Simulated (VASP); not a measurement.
A run of VASP 6.6.1:

The input POSCAR:

```
Pb2Se
1.0
   -2.9559460000      0.0936940000      3.1646230000
    3.0599660000      0.0201000000      3.2686430000
   -0.0735930000      6.4683590000      0.1137940000
Se Pb
1 2
Direct
    0.4989210000      0.5000670000      0.0025180000
    0.0054860000      0.0126670000      0.0087780000
    0.5007230000      0.5044080000      0.5016570000
```

The input INCAR.step1:

```
SYSTEM = Pb2Se
  PREC = Accurate
  ENCUT = 400
  EDIFF = 1E-6
  ISMEAR = -1
  SIGMA = 0.0212
  LREAL = .FALSE.
  LASPH = .TRUE.
  NELM = 120
  ALGO = Normal
  ISIF = 2
  LWAVE = .FALSE.
  LCHARG = .TRUE.
  GGA = PE
  NBANDS = 24
  GGA_COMPAT = .FALSE.
  NEDOS = 2001
  LORBIT = 11
```

Contents of KPOINTS.step1:

```
Automatic mesh
0
Gamma
  4 4 3
  0.5 0 0
```

File INCAR.step2:

```
SYSTEM = Pb2Se
  PREC = Accurate
  ENCUT = 400
  EDIFF = 1E-6
  ISMEAR = -5
  SIGMA = 0.0212
  LREAL = .FALSE.
  LASPH = .TRUE.
  NELM = 120
  ALGO = Normal
  ISIF = 2
  LWAVE = .FALSE.
  LCHARG = .FALSE.
  GGA = PE
  LORBIT = 10
  NEDOS = 2001
  ICHARG = 11
  GGA_COMPAT = .FALSE.
```

File KPOINTS.step2:

```
regular mesh
0
G
  6 6 5
  0 0 0
```

Potentials or basis: VASP PAW PBE potentials, release 64 (Se, Pb_d).

Launch:

```console
$ cat potpaw_PBE.64/Se/POTCAR potpaw_PBE.64/Pb_d/POTCAR > POTCAR
$ cp INCAR.step1 INCAR
$ cp KPOINTS.step1 KPOINTS
$ mpirun -np 1 vasp_std > vasp.out
$ cp INCAR.step2 INCAR
$ cp KPOINTS.step2 KPOINTS
$ mpirun -np 1 vasp_std > vasp.out
```

Hardware: 1 thread of Intel Xeon 6975P-C, on a shared host.

Problem. How long does it take, and how much memory?

Solution. It took 110 s on 1 thread of Intel Xeon 6975P-C, on a shared host, peak memory 0.28 GiB. Counts: k points 92.
